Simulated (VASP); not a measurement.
A run of VASP 6.6.1:

File INCAR:

```
ALGO = Normal
EDIFF = 1E-6
ENCUT = 520
GGA = PE
ISIF = 2
ISMEAR = 0
LASPH = True
LCHARG = False
LREAL = False
LWAVE = False
NBANDS = 26
NELM = 100
PREC = Accurate
SIGMA = 0.05
```

KPOINTS

```
k-points
0
Gamma
  9 9 9
```

The input POSCAR:

```
GaP
1.0
    1.7970174464      1.0375085064      6.7166522087
   -1.7970174464      1.0375085064      6.7166522087
    0.0000000000     -2.0750170128      6.7166522086
Ga P
2 2
Direct
    0.4355841032      0.4355841032      0.4355841032
    0.5644158968      0.5644158968      0.5644158968
    0.0575077006      0.0575077006      0.0575077006
    0.9424922994      0.9424922994      0.9424922994
```

Potentials or basis: VASP PAW PBE potentials, release 64 (Ga_d, P).

Run with:

```console
$ cat potpaw_PBE.64/Ga_d/POTCAR potpaw_PBE.64/P/POTCAR > POTCAR
$ mpirun -np 1 vasp_std > vasp.out
```

Hardware: 1 thread of AMD EPYC 9R45 96-Core Processor (Zen 5) (shared host).

Problem. Estimate the wall time of this run.

Solution. It took 5.1 min on 1 thread of AMD EPYC 9R45 96-Core Processor (Zen 5), on a shared host, peak memory 0.44 GiB. Counts: scf iterations 13, k points 85.
